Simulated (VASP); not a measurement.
# Cr (Fd-3m) in VASP: further runs

Runs on Cr. Level: BLYP. Tasks: single point, relaxation of cell and atoms.

Everything below comes from runs of VASP 6.6.1. Logs are shortened: lines on timing, memory, paths and dates and some standing lists are left out, and cuts for length are marked.

**1. The cell of the first run**

It takes space group Fd-3m (No. 227, cubic). Conventional cell: a = 5.487 Å, b = 5.487 Å, c = 5.487 Å, α = 90.00°, β = 90.00°, γ = 90.00°. Within 3.1 Å of Cr (site symmetry -43m) lie 4 Cr at 2.38 Å.

This isn't the form of Cr at room conditions, which is bcc.

**2. Single point, BLYP, collinear spin, antiferromagnetic start**

Contents of INCAR:

```
SYSTEM = Cr
PREC = Accurate
ENCUT = 500
EDIFF = 1E-6
ISMEAR = -1
SIGMA = 0.05
LREAL = .FALSE.
LASPH = .TRUE.
NELM = 200
ALGO = Normal
ISIF = 2
LWAVE = .FALSE.
LCHARG = .FALSE.
ISPIN = 2
MAGMOM = 1.5 -1.5
LORBIT = 11
LMAXMIX = 4
GGA = B5
ALDAX = 1.0
AGGAX = 1.0
AGGAC = 1.0
ALDAC = 0.0
NBANDS = 23
GGA_COMPAT = .FALSE.
```

Contents of KPOINTS:

```
Automatic mesh
0
G
  11 11 11
  0 0 0
```

Contents of POSCAR:

```
Cr
1.0
    0.0000000000      2.7432689864      2.7432689864
    2.7432689864      0.0000000000      2.7432689864
    2.7432689864      2.7432689864      0.0000000000
Cr
2
Direct
    0.1250000000      0.1250000000      0.1250000000
    0.8750000000      0.8750000000      0.8750000000
```

Potentials or basis: VASP PAW PBE potentials, release 64 (Cr_pv).

On the command line:

```console
cat potpaw_PBE.64/Cr_pv/POTCAR > POTCAR
mpirun -np 1 vasp_std > vasp.out
```

OUTCAR:

```text
SYSTEM = Cr
   PREC = Accurate
   ENCUT = 500
   EDIFF = 1E-6
   ISMEAR = -1
   LREAL = .FALSE.
   LASPH = .TRUE.
   NELM = 200
   ISIF = 2
   ISPIN = 2
   LORBIT = 11
   GGA = B5

 ion  position               nearest neighbor table
   1  0.125  0.125  0.125-   2 2.38   2 2.38   2 2.38   2 2.38
   2  0.875  0.875  0.875-   1 2.38   1 2.38   1 2.38   1 2.38

  LATTYP: Found a face centered cubic cell.
 ALAT       =     5.4865379728

  Lattice vectors:

 A1 = (   0.0000000000,   2.7432689864,   2.7432689864)
 A2 = (   2.7432689864,   0.0000000000,   2.7432689864)
 A3 = (   2.7432689864,   2.7432689864,   0.0000000000)

Analysis of symmetry for initial positions (statically):
=====================================================================
 Subroutine PRICEL returns:
 Original cell was already a primitive cell.

 Routine SETGRP: Setting up the symmetry group for a
 face centered cubic supercell.

 Subroutine GETGRP returns: Found 48 space group operations
 (whereof 12 operations were pure point group operations)
 out of a pool of 48 trial point group operations.

The static configuration has the point symmetry D_3d.
 The point group associated with its full space group is O_h .

Analysis of symmetry for dynamics (positions and initial velocities):
=====================================================================
 Subroutine PRICEL returns:
 Original cell was already a primitive cell.

 Routine SETGRP: Setting up the symmetry group for a
 face centered cubic supercell.

 Subroutine GETGRP returns: Found 48 space group operations
 (whereof 12 operations were pure point group operations)
 out of a pool of 48 trial point group operations.

The dynamic configuration has the point symmetry D_3d.
 The point group associated with its full space group is O_h .

Analysis of structural, dynamic, and magnetic symmetry:
=====================================================================
 Subroutine PRICEL returns:
 Original cell was already a primitive cell.

 Routine SETGRP: Setting up the symmetry group for a
 face centered cubic supercell.

 Subroutine GETGRP returns: Found 48 space group operations
 (whereof 12 operations were pure point group operations)
 out of a pool of 48 trial point group operations.

The overall configuration has the point symmetry D_3d.
 The point group associated with its full space group is O_h .

 Subroutine INISYM returns: Found 48 space group operations
 (whereof 12 operations are pure point group operations),
 and found     1 'primitive' translations

----------------------------------------------------------------------------------------

                                     Primitive cell

  volume of cell :      41.2891

  direct lattice vectors                    reciprocal lattice vectors
     0.000000000  2.743268986  2.743268986    -0.182264299  0.182264299  0.182264299
     2.743268986  0.000000000  2.743268986     0.182264299 -0.182264299  0.182264299
     2.743268986  2.743268986  0.000000000     0.182264299  0.182264299 -0.182264299

  length of vectors
     3.879568206  3.879568206  3.879568206     0.315691027  0.315691027  0.315691027

  position of ions in fractional coordinates (direct lattice)
     0.125000000  0.125000000  0.125000000
     0.875000000  0.875000000  0.875000000

  ion indices of the primitive-cell ions
   primitive index   ion index
                 1           1
                 2           2

----------------------------------------------------------------------------------------

 KPOINTS: Automatic mesh

Automatic generation of k-mesh.
 Grid dimensions read from file:
 generate k-points for:   11   11   11

 Generating k-lattice:

  Cartesian coordinates                     Fractional coordinates (reciprocal lattice)
    -0.016569482  0.016569482  0.016569482     0.090909091  0.000000000  0.000000000
     0.016569482 -0.016569482  0.016569482     0.000000000  0.090909091  0.000000000
     0.016569482  0.016569482 -0.016569482     0.000000000  0.000000000  0.090909091

  Length of vectors
     0.028699184  0.028699184  0.028699184

  Shift w.r.t. Gamma in fractional coordinates (k-lattice)
     0.000000000  0.000000000  0.000000000

 Subroutine IBZKPT returns following result:
 ===========================================

 Found     56 irreducible k-points:

 Following reciprocal coordinates:
            Coordinates               Weight
  0.000000  0.000000  0.000000      1.000000
  0.090909  0.000000  0.000000      8.000000
  0.181818  0.000000  0.000000      8.000000
  0.272727  0.000000  0.000000      8.000000
  0.363636  0.000000  0.000000      8.000000
  0.454545  0.000000  0.000000      8.000000
[... 16 lines left out ...]
 -0.272727  0.181818  0.000000     24.000000
 -0.181818  0.181818  0.000000     12.000000
 [... further k-points ...]
   k-points           NKPTS =     56   k-points in BZ     NKDIM =     56   number of bands    NBANDS=     23
   number of dos      NEDOS =    301   number of ions     NIONS =      2
   total plane-waves  NPLWV =  21952
   dimension x,y,z NGX =    28 NGY =   28 NGZ =   28
   dimension x,y,z NGXF=    56 NGYF=   56 NGZF=   56
   ions per type =               2
   NGX,Y,Z   is equivalent  to a cutoff of  12.00, 12.00, 12.00 a.u.
   NGXF,Y,Z  is equivalent  to a cutoff of  24.00, 24.00, 24.00 a.u.
 SYSTEM =  Cr
   PREC   = accura    normal or accurate (medium, high low for compatibility)
   ISTART =      0    job   : 0-new  1-cont  2-samecut
   ICHARG =      2    charge: 1-file 2-atom 10-const
   ISPIN  =      2    spin polarized calculation?
   LNONCOLLINEAR =      F non collinear calculations
   LSORBIT =      F    spin-orbit coupling
   LASPH  =      T    aspherical Exc in radial PAW
   ENCUT  =  500.0 eV  36.75 Ry    6.06 a.u.   7.07  7.07  7.07*2*pi/ulx,y,z
   NELM   =    200;   NELMIN=  2; NELMDL= -5     # of ELM steps
   EDIFF  = 0.1E-05   stopping-criterion for ELM
   LREAL  =      F    real-space projection
   EDIFFG = 0.1E-04   stopping-criterion for IOM
   NSW    =      0    number of steps for IOM
   IBRION =     -1    ionic relax: 0-MD 1-quasi-New 2-CG
   NFREE  =      0    steps in history (QN), initial steepest desc. (CG)
   ISIF   =      2    stress and relaxation
   ISYM   =      2    0-nonsym 1-usesym 2-fastsym
   POTIM  = 0.5000    time-step for ionic-motion
   TEBEG  =    0.0;   TEEND  =   0.0 temperature during run
   PSTRESS=    0.0 pullay stress
   NELECT =      24.0000    total number of electrons
   NUPDOWN=      -1.0000    fix difference up-down
   EMIN   =  10.00;   EMAX   =-10.00  energy-range for DOS
   EFERMI =   0.00;   METHOD = LEGACY
   ISMEAR =    -1;   SIGMA  =   0.05  broadening in eV -4-tet -1-fermi 0-gaus
   EFERMI_NEDOS =   21; number of points for ismear=-14 and -15
   IALGO  =     38    algorithm
   IMIX   =      4    mixing-type and parameters
     AMIX     =   0.40;   BMIX     =  1.00
     AMIX_MAG =   1.60;   BMIX_MAG =  1.00
  volume/ion in A,a.u.               =      20.64       139.32
  Fermi-wavevector in a.u.,A,eV,Ry     =   1.366261  2.581858 25.397557  1.866668
  Thomas-Fermi vector in A             =   2.492417
   LORBIT       =     11    0 simple, 1 ext, 2 COOP (PROOUT), +10 PAW based schemes
   GGA     = B5    functional components
   LHFCALC =     F    Hartree Fock is set to
   AEXX    =    0.0000 exact exchange contribution
   IVDW    =     0    specifies the selected vdW correction
   LEPSILON=     F    determine dielectric tensor
   LRPA    =     F    only Hartree local field effects (RPA)
 spin polarized calculation
  energy-cutoff  :      500.00
  volume of cell :       41.29
 maximum number of plane-waves:      1067
   NGX = 15   NGY = 15   NGZ = 15

 number of electron      23.9999977 magnetization      -0.0000000

 number of electron      23.9999977 magnetization       0.0000000

 Free energy of the ion-electron system (eV)
  ---------------------------------------------------
  ext. energy  EPLUGINS =         0.00000000
  ---------------------------------------------------
  free energy    TOTEN  =       -13.70967384 eV

  energy without entropy =      -13.70199190  energy(sigma->0) =      -13.70583287

 E-fermi :   4.8282     XC(G=0):  -9.5770

 val. band max:        4.8157431999   @ k =  -0.4545   0.0909   0.0000
 cond. band min:       4.8488669587   @ k =  -0.4545   0.4545   0.0000
 fundamental gap:      0.0331237588
 Fermi energy:         4.8281671743

 spin component 1

 k-point     1 :       0.0000    0.0000    0.0000
  band No.  band energies     occupation
      1     -38.1739      1.00000
      2     -38.1739      1.00000
      3     -38.1739      1.00000
      4     -35.3567      1.00000
      5     -35.3567      1.00000
      6     -35.3567      1.00000
[... 15 lines left out ...]
     22      17.0264      0.00000
     23      17.2768      0.00000

 k-point     2 :       0.0909    0.0000    0.0000
  band No.  band energies     occupation
      1     -38.1746      1.00000
      2     -38.1746      1.00000
      3     -38.1741      1.00000
      4     -35.3573      1.00000
      5     -35.3559      1.00000
      6     -35.3559      1.00000
[... 15 lines left out ...]
     22      16.2487      0.00000
     23      17.3914      0.00000

 k-point     3 :       0.1818    0.0000    0.0000
  band No.  band energies     occupation
      1     -38.1766      1.00000
      2     -38.1766      1.00000
      3     -38.1748      1.00000
      4     -35.3592      1.00000
      5     -35.3540      1.00000
      6     -35.3540      1.00000
[... 15 lines left out ...]
     22      15.4509      0.00000
     23      16.7802      0.00000
[... 495 lines left out ...]
 k-point    23 :      -0.2727    0.1818    0.0000
  band No.  band energies     occupation
      1     -38.1908      1.00000
      2     -38.1817      1.00000
      3     -38.1687      1.00000
      4     -35.3688      1.00000
      5     -35.3488      1.00000
      6     -35.3435      1.00000
[... 15 lines left out ...]
     22      15.3584      0.00000
     23      15.7834      0.00000

 k-point    24 :      -0.1818    0.1818    0.0000
  band No.  band energies     occupation
      1     -38.1862      1.00000
      2     -38.1790      1.00000
      3     -38.1709      1.00000
      4     -35.3653      1.00000
      5     -35.3515      1.00000
      6     -35.3467      1.00000
[... 15 lines left out ...]
     22      15.3584      0.00000
     23      16.2012      0.00000

 [... further k-points ...]

 spin component 2

 k-point     1 :       0.0000    0.0000    0.0000
  band No.  band energies     occupation
      1     -38.1739      1.00000
      2     -38.1739      1.00000
      3     -38.1739      1.00000
      4     -35.3567      1.00000
      5     -35.3567      1.00000
      6     -35.3567      1.00000
[... 15 lines left out ...]
     22      17.0264      0.00000
     23      17.2768      0.00000

 k-point     2 :       0.0909    0.0000    0.0000
  band No.  band energies     occupation
      1     -38.1746      1.00000
      2     -38.1746      1.00000
      3     -38.1741      1.00000
      4     -35.3573      1.00000
      5     -35.3559      1.00000
      6     -35.3559      1.00000
[... 15 lines left out ...]
     22      16.2487      0.00000
     23      17.3914      0.00000

 k-point     3 :       0.1818    0.0000    0.0000
  band No.  band energies     occupation
      1     -38.1766      1.00000
      2     -38.1766      1.00000
      3     -38.1748      1.00000
      4     -35.3592      1.00000
      5     -35.3540      1.00000
      6     -35.3540      1.00000
[... 15 lines left out ...]
     22      15.4509      0.00000
     23      16.7802      0.00000
[... 495 lines left out ...]
 k-point    23 :      -0.2727    0.1818    0.0000
  band No.  band energies     occupation
      1     -38.1908      1.00000
      2     -38.1817      1.00000
      3     -38.1687      1.00000
      4     -35.3688      1.00000
      5     -35.3488      1.00000
      6     -35.3435      1.00000
[... 15 lines left out ...]
     22      15.3584      0.00000
     23      15.7834      0.00000

 k-point    24 :      -0.1818    0.1818    0.0000
  band No.  band energies     occupation
      1     -38.1862      1.00000
      2     -38.1790      1.00000
      3     -38.1709      1.00000
      4     -35.3653      1.00000
      5     -35.3515      1.00000
      6     -35.3467      1.00000
[... 15 lines left out ...]
     22      15.3584      0.00000
     23      16.2012      0.00000

 [... further k-points ...]

------------------------ aborting loop because EDIFF is reached ----------------------------------------

  FORCE on cell =-STRESS in cart. coord.  units (eV):
  Direction    XX          YY          ZZ          XY          YZ          ZX
  --------------------------------------------------------------------------------------
  -------------------------------------------------------------------------------------
  Total        0.0529030      0.0529030      0.0529030     -0.0000000      0.0000000      0.0000000
  in kB        2.0528433      2.0528433      2.0528433     -0.0000000      0.0000000      0.0000000
  external PRESSURE =       2.0528433 kB  Pullay stress =       0.0000000 kB

 VOLUME and BASIS-vectors are now :
 -----------------------------------------------------------------------------
  energy-cutoff  :      500.00
  volume of cell :       41.29
      direct lattice vectors                 reciprocal lattice vectors
     0.000000000  2.743268986  2.743268986    -0.182264299  0.182264299  0.182264299
     2.743268986  0.000000000  2.743268986     0.182264299 -0.182264299  0.182264299
     2.743268986  2.743268986  0.000000000     0.182264299  0.182264299 -0.182264299

 POSITION                                       TOTAL-FORCE (eV/Angst)
 -----------------------------------------------------------------------------------
      0.68582      0.68582      0.68582        -0.000000     -0.000000      0.000000
      4.80072      4.80072      4.80072         0.000000      0.000000     -0.000000
 -----------------------------------------------------------------------------------
    total drift:                                0.000000      0.000000     -0.000000

  FREE ENERGIE OF THE ION-ELECTRON SYSTEM (eV)
  ---------------------------------------------------
  free  energy   TOTEN  =       -13.7096738388 eV

  energy  without entropy=      -13.7019919037  energy(sigma->0) =      -13.70583287

 total charge

# of ion       s       p       d       tot
------------------------------------------
    1        0.392   6.118   4.341  10.851
    2        0.392   6.118   4.341  10.851
--------------------------------------------------
tot          0.784  12.236   8.682  21.703

 magnetization (x)

# of ion       s       p       d       tot
------------------------------------------
    1        0.038  -0.051   2.868   2.855
    2       -0.038   0.051  -2.868  -2.855
--------------------------------------------------
tot          0.000   0.000   0.000   0.000
```

Run time: 3.6 min. Hardware: 1 thread of Intel Xeon 8259CL, shared host; peak memory 0.18 GiB.

What came out:

* Free energy: -13.7097 eV
* Pressure: 0.2 GPa
* Band gap on the k mesh: zero (filled and empty bands overlap)
* Net moment: 0.00 μB per cell
* Site moments: Cr +2.85, -2.85 μB
* Valence electrons inside the program's atomic spheres: Cr 10.85

Caveat: an empty level that is flat over the whole mesh can mark a ghost state of the potentials, or a narrow d or f band; the antiferromagnetic order is the one typed at the start, and another may lie lower; the PAW data sets were made with another functional, which shifts forces and pressure a little.

(Part 1 of 2 ends here.)

The gap in the log of VASP goes by the Fermi energy; the results here count the filled bands.